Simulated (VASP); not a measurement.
# Ca2F in VASP: further runs

Runs on Ca2F. Level: PBEsol. Tasks: single point, relaxation of cell and atoms.

Everything below comes from runs of VASP 6.6.1. Logs are shortened: lines on timing, memory, paths and dates and some standing lists are left out, and cuts for length are marked.

## 1. The cell of the first run

It takes space group R-3m (No. 166, trigonal). The conventional cell has a = 3.696 Å, b = 3.696 Å, c = 18.807 Å, α = 90.00°, β = 90.00°, γ = 120.00°. Within 3.5 Å of Ca (site symmetry 3m) lie 3 F at 2.66 Å. F (site symmetry -3m) has 6 Ca at 2.66 Å within 3.5 Å.

## 2. Single point, PBEsol

INCAR

```
SYSTEM = Ca2F
ALGO = Normal
EDIFF = 1E-6
ENCUT = 600
GGA = PS
GGA_COMPAT = .False.
ISIF = 2
ISMEAR = 1
LASPH = .True.
LCHARG = .False.
LREAL = .False.
LWAVE = .False.
NBANDS = 20
NELM = 120
PREC = Accurate
SIGMA = 0.2879
```

KPOINTS

```
k-points
0
Gamma
  6 6 6
  0 0 0
```

POSCAR

```
Ca2F
1.0
    1.8477826894     -3.2004534995     -0.0000007393
   -1.8477826894      1.0668163851      6.2688446622
   -1.8477826894     -3.2004534995     -0.0000007393
Ca F
2 1
Direct
    0.4976374544      0.7464561817      0.7511812728
    0.5023625456      0.2535438183      0.2488187272
    0.0000000000      1.0000000000      0.0000000000
```

Potentials or basis: VASP PAW PBE potentials, release 64 (Ca_sv, F).

Launch:

```sh
$ cat potpaw_PBE.64/Ca_sv/POTCAR potpaw_PBE.64/F/POTCAR > POTCAR
$ mpirun -np 1 vasp_std > vasp.out
```

OUTCAR:

```text
SYSTEM = Ca2F
   EDIFF = 1E-6
   ENCUT = 600
   GGA = PS
   ISIF = 2
   ISMEAR = 1
   LASPH = .True.
   LREAL = .False.
   NELM = 120
   PREC = Accurate

 ion  position               nearest neighbor table
   1  0.498  0.746  0.751-
   2  0.502  0.254  0.249-
   3  0.000  0.000  0.000-

  LATTYP: Found a trigonal (rhomboedric) cell.
 ALAT       =     6.6219945232
 COS(alpha) =     0.8442765024

  Lattice vectors:

 A1 = (  -1.8477826894,  -1.0668163851,  -6.2688446622)
 A2 = (   0.0000000000,   2.1336371144,  -6.2688439229)
 A3 = (   1.8477826894,  -1.0668163851,  -6.2688446622)

Analysis of symmetry for initial positions (statically):
=====================================================================
 Subroutine PRICEL returns:
 Original cell was already a primitive cell.

 Routine SETGRP: Setting up the symmetry group for a
 trigonal (rhombohedral) supercell.

 Subroutine GETGRP returns: Found 12 space group operations
 (whereof 12 operations were pure point group operations)
 out of a pool of 12 trial point group operations.

The static configuration has the point symmetry D_3d.

Analysis of symmetry for dynamics (positions and initial velocities):
=====================================================================
 Subroutine PRICEL returns:
 Original cell was already a primitive cell.

 Routine SETGRP: Setting up the symmetry group for a
 trigonal (rhombohedral) supercell.

 Subroutine GETGRP returns: Found 12 space group operations
 (whereof 12 operations were pure point group operations)
 out of a pool of 12 trial point group operations.

The dynamic configuration has the point symmetry D_3d.

 Subroutine INISYM returns: Found 12 space group operations
 (whereof 12 operations are pure point group operations),
 and found     1 'primitive' translations

----------------------------------------------------------------------------------------

                                     Primitive cell

  volume of cell :      74.1447

  direct lattice vectors                    reciprocal lattice vectors
[... 81 lines left out ...]
   ISTART =      0    job   : 0-new  1-cont  2-samecut
   ICHARG =      2    charge: 1-file 2-atom 10-const
   ISPIN  =      1    spin polarized calculation?
   LNONCOLLINEAR =      F non collinear calculations
   LSORBIT =      F    spin-orbit coupling
   LASPH  =      T    aspherical Exc in radial PAW
   ENCUT  =  600.0 eV  44.10 Ry    6.64 a.u.   7.38 13.23  7.38*2*pi/ulx,y,z
   NELM   =    120;   NELMIN=  2; NELMDL= -5     # of ELM steps
   EDIFF  = 0.1E-05   stopping-criterion for ELM
   LREAL  =      F    real-space projection
   EDIFFG = 0.1E-04   stopping-criterion for IOM
   NSW    =      0    number of steps for IOM
   IBRION =     -1    ionic relax: 0-MD 1-quasi-New 2-CG
   NFREE  =      0    steps in history (QN), initial steepest desc. (CG)
   ISIF   =      2    stress and relaxation
   ISYM   =      2    0-nonsym 1-usesym 2-fastsym
   POTIM  = 0.5000    time-step for ionic-motion
   TEBEG  =    0.0;   TEEND  =   0.0 temperature during run
   PSTRESS=    0.0 pullay stress
   NELECT =      27.0000    total number of electrons
   NUPDOWN=      -1.0000    fix difference up-down
   EMIN   =  10.00;   EMAX   =-10.00  energy-range for DOS
   EFERMI =   0.00;   METHOD = LEGACY
   ISMEAR =     1;   SIGMA  =   0.29  broadening in eV -4-tet -1-fermi 0-gaus
   EFERMI_NEDOS =   21; number of points for ismear=-14 and -15
   IALGO  =     38    algorithm
   IMIX   =      4    mixing-type and parameters
     AMIX     =   0.40;   BMIX     =  1.00
     AMIX_MAG =   1.60;   BMIX_MAG =  1.00
  volume/ion in A,a.u.               =      24.71       166.78
  Fermi-wavevector in a.u.,A,eV,Ry     =   1.169058  2.209200 18.595041  1.366697
  Thomas-Fermi vector in A             =   2.305536
   LORBIT       =      0    0 simple, 1 ext, 2 COOP (PROOUT), +10 PAW based schemes
   GGA     = PS    functional components
   LHFCALC =     F    Hartree Fock is set to
   AEXX    =    0.0000 exact exchange contribution
   IVDW    =     0    specifies the selected vdW correction
   LEPSILON=     F    determine dielectric tensor
   LRPA    =     F    only Hartree local field effects (RPA)
 non-spin polarized calculation
 Methfessel and Paxton  Order N= 1 SIGMA  =   0.29
  energy-cutoff  :      600.00
  volume of cell :       74.14
 maximum number of plane-waves:      2512
 NGX is ok and might be reduce to    30

 number of electron      27.0000001 magnetization

 Free energy of the ion-electron system (eV)
  ---------------------------------------------------
  ext. energy  EPLUGINS =         0.00000000
  ---------------------------------------------------
  free energy    TOTEN  =       -11.03517406 eV

  energy without entropy =      -11.02823592  energy(sigma->0) =      -11.03286134

 E-fermi :   3.6046     XC(G=0):  -8.8399

 val. band max:        3.5774176600   @ k =   0.3333   0.3333  -0.0000
 cond. band min:       3.6479271166   @ k =   0.5000   0.0000   0.1667
 fundamental gap:      0.0705094565
 Fermi energy:         3.6045583363

 k-point     1 :       0.0000    0.0000    0.0000
  band No.  band energies     occupation
      1     -38.4205      2.00000
      2     -38.3970      2.00000
      3     -22.0480      2.00000
      4     -19.4808      2.00000
      5     -19.4203      2.00000
      6     -19.3993      2.00000
[... 541 lines left out ...]
     19       6.5044     -0.00000
     20       7.1881     -0.00000

 [... further k-points ...]

------------------------ aborting loop because EDIFF is reached ----------------------------------------

  FORCE on cell =-STRESS in cart. coord.  units (eV):
  Direction    XX          YY          ZZ          XY          YZ          ZX
  --------------------------------------------------------------------------------------
  -------------------------------------------------------------------------------------
  Total       -0.0280704     -0.0280704      0.0384834      0.0000000     -0.0000000      0.0000000
  in kB       -0.6065681     -0.6065681      0.8315793      0.0000000     -0.0000003      0.0000000
  external PRESSURE =      -0.1271857 kB  Pullay stress =       0.0000000 kB

 VOLUME and BASIS-vectors are now :
 -----------------------------------------------------------------------------
  energy-cutoff  :      600.00
  volume of cell :       74.14
      direct lattice vectors                 reciprocal lattice vectors
     1.847782689 -3.200453500 -0.000000739     0.270594590 -0.156227884  0.106345986
    -1.847782689  1.066816385  6.268844662     0.000000000 -0.000000037  0.159519033
    -1.847782689 -3.200453500 -0.000000739    -0.270594590 -0.156227847 -0.053173047

 POSITION                                       TOTAL-FORCE (eV/Angst)
 -----------------------------------------------------------------------------------
     -1.84778     -3.20045      4.67942        -0.000000     -0.000000      0.008415
      0.00000     -2.13364      1.58943         0.000000      0.000000     -0.008415
      0.00000      0.00000      0.00000         0.000000     -0.000000      0.000000
 -----------------------------------------------------------------------------------
    total drift:                               -0.000000     -0.000000      0.000000

  FREE ENERGIE OF THE ION-ELECTRON SYSTEM (eV)
  ---------------------------------------------------
  free  energy   TOTEN  =       -11.0351740567 eV

  energy  without entropy=      -11.0282359200  energy(sigma->0) =      -11.03286134
```

OSZICAR:

```text
N       E                     dE             d eps       ncg     rms          rms(c)
DAV:   1     0.257147744695E+03    0.25715E+03   -0.14108E+04  1280   0.139E+03
DAV:   2     0.818949248022E+01   -0.24896E+03   -0.24407E+03  1360   0.386E+02
DAV:   3    -0.103141429707E+02   -0.18504E+02   -0.18275E+02  2084   0.841E+01
DAV:   4    -0.115247218927E+02   -0.12106E+01   -0.11729E+01  1888   0.173E+01
DAV:   5    -0.115513545210E+02   -0.26633E-01   -0.26595E-01  1864   0.238E+00    0.537E+00
DAV:   6    -0.110820255967E+02    0.46933E+00   -0.27900E+00  1524   0.799E+00    0.283E+00
DAV:   7    -0.110460706975E+02    0.35955E-01   -0.19513E-01  1676   0.301E+00    0.144E+00
DAV:   8    -0.110346949871E+02    0.11376E-01   -0.34285E-02  1656   0.148E+00    0.171E-01
DAV:   9    -0.110350599821E+02   -0.36499E-03   -0.32116E-03  2100   0.374E-01    0.911E-02
DAV:  10    -0.110351288236E+02   -0.68841E-04   -0.31297E-04  1652   0.133E-01    0.346E-02
DAV:  11    -0.110351745165E+02   -0.45693E-04   -0.76779E-05  1512   0.669E-02    0.687E-03
DAV:  12    -0.110351740567E+02    0.45973E-06   -0.43698E-06  1464   0.149E-02
   1 F= -.11035174E+02 E0= -.11032861E+02  d E =-.693814E-02
```

stdout:

```text
POSCAR found type information on POSCAR CaF
 POSCAR found :  2 types and       3 ions
 scaLAPACK will be used
 -----------------------------------------------------------------------------
|                                                                             |
|                                                                             |
|     You enforced a specific xc type in the INCAR file but a different       |
|     I HOPE YOU KNOW WHAT YOU ARE DOING!                                     |
|                                                                             |
 -----------------------------------------------------------------------------

 LDA part: xc-table for (Slater+PW92), standard interpolation
 POSCAR, INCAR and KPOINTS ok, starting setup
 FFT: planning ... GRIDC
 FFT: planning ... GRID_SOFT
 FFT: planning ... GRID
 WAVECAR not read
 entering main loop
```

Wall time 1.8 min (1 thread of Oxide Virtual Turin-like, shared host); peak memory 0.2 GiB.

Results:

* Free energy: -11.0352 eV
* Pressure: 0.0 GPa
* Largest force: 0.008 eV/Å
* Band gap on the k mesh: zero (an odd number of electrons rules out a gap without spin polarisation)

Forces on the atoms (eV/Å):
```
Ca   0.000  0.000  0.008
Ca   0.000  0.000 -0.008
F    0.000  0.000  0.000
```

Stress tensor (GPa, compression positive):
```
-0.06  0.00  0.00
 0.00 -0.06  0.00
 0.00  0.00  0.08
```

Caveat: the PAW data sets were made with another functional, which shifts forces and pressure a little.

## 3. Relaxation of cell and atoms, PBEsol

This run uses another cell than the first one, of 26.00 Å³/atom.

INCAR

```
PREC = Accurate
ENCUT = 600
EDIFF = 1E-7
ISMEAR = 1
SIGMA = 0.2879
LREAL = False
LASPH = True
NELM = 120
ALGO = Normal
ISIF = 3
LWAVE = False
LCHARG = False
GGA = PS
IBRION = 2
NSW = 60
EDIFFG = -0.01
GGA_COMPAT = False
NELMIN = 4
```

KPOINTS

```
regular mesh
0
Gamma
  6 6 6
```

POSCAR

```
Ca2F
1.0
    1.8622270000     -3.2254710000      0.0000000000
   -1.8622270000      1.0751540000      6.4937400000
   -1.8622270000     -3.2254710000      0.0000000000
Ca F
2 1
Direct
    0.5326200000      0.7989300000      0.7336900000
    0.4673800000      0.2010700000      0.2663100000
    0.0000000000      0.9999000000      0.0000000000
```

Potentials or basis: VASP PAW PBE potentials, release 64 (Ca_sv, F).

Launch:

```sh
$ cat potpaw_PBE.64/Ca_sv/POTCAR potpaw_PBE.64/F/POTCAR > POTCAR
$ mpirun -np 1 vasp_std > vasp.out
```

Wall time 24 min (1 thread of Oxide Virtual Turin-like, shared host); peak memory 0.27 GiB.

Results (log left out):

- Free energy: -11.0383 eV
- Relaxed volume: 24.71 Å³/atom
- Relaxed cell: a = 3.692 Å, b = 6.633 Å, c = 3.692 Å, α = 90.00°, β = 60.00°, γ = 106.16°
- Space group after relaxing (to 0.1 Å): R-3m (No. 166)
- Energy gained by relaxing: 145.8 meV/atom
- Ionic steps: 11
- Pressure after relaxing: 0.0 GPa
- Largest force after relaxing: 0.003 eV/Å
- Band gap on the k mesh: zero (an odd number of electrons rules out a gap without spin polarisation)

Forces on the atoms (eV/Å):
```
Ca   0.000  0.000  0.003
Ca   0.000  0.000 -0.003
F    0.000  0.000  0.000
```

The path:
| step | energy change (eV) | largest force (eV/Å) | pressure (GPa) | volume (Å³) |
| --- | --- | --- | --- | --- |
| 1 | 0.0000 | 1.1949 | 1.53 | 78.01 |
| 2 | -0.1366 | 0.9017 | -0.09 | 80.84 |
| 3 | -0.2342 | 0.4967 | -2.21 | 85.64 |
| 4 | -0.3482 | 0.3953 | -1.57 | 81.08 |
| 5 | -0.4341 | 0.0128 | 0.31 | 73.28 |
| 6 | -0.4349 | 0.0450 | 0.06 | 74.05 |
| 7 | -0.4349 | 0.0289 | 0.13 | 73.83 |
| 8 | -0.4367 | 0.0096 | 0.06 | 74.00 |
| 9 | -0.4374 | 0.0115 | -0.02 | 74.19 |
| 10 | -0.4374 | 0.0108 | -0.01 | 74.18 |
| 11 | -0.4374 | 0.0031 | 0.01 | 74.14 |

Final structure:
```
Ca F
1.0
     1.84592   -3.19722   -0.00005
    -1.84600    1.06578    6.28084
    -1.84591   -3.19721    0.00000
Ca F
2 1
Direct
  0.49767 0.74653 0.75116
  0.50231 0.25349 0.24885
  0.00002 0.99988 0.99999
```

Levels at points of the mesh, in eV from the Fermi level:
```
           k point  band 10  band 11  band 12  band 13  band 14  band 15  band 16  band 17
(0.00, 0.00, 0.00)    -7.57    -7.18    -7.18    -3.70    -0.44     0.92     1.76     2.06
(0.50, 0.00, 0.00)    -7.80    -7.38    -7.29    -0.56    -0.40    -0.06     1.59     1.79
(0.50, 0.50, 0.50)    -7.80    -7.38    -7.29    -0.56    -0.40    -0.06     1.59     1.79
(0.00, 0.50, 0.00)    -7.63    -7.18    -7.18    -2.75    -1.89     1.04     1.46     2.15
(0.50, 0.50, 0.00)    -7.79    -7.37    -7.29    -0.54    -0.46     0.57     0.73     2.09
(0.50, 0.00, 0.50)    -7.79    -7.37    -7.29    -0.54    -0.46     0.57     0.73     2.09
```

Caveat: the PAW data sets were made with another functional, which shifts forces and pressure a little.

The gap in the log of VASP goes by the Fermi energy; the results here count the filled bands.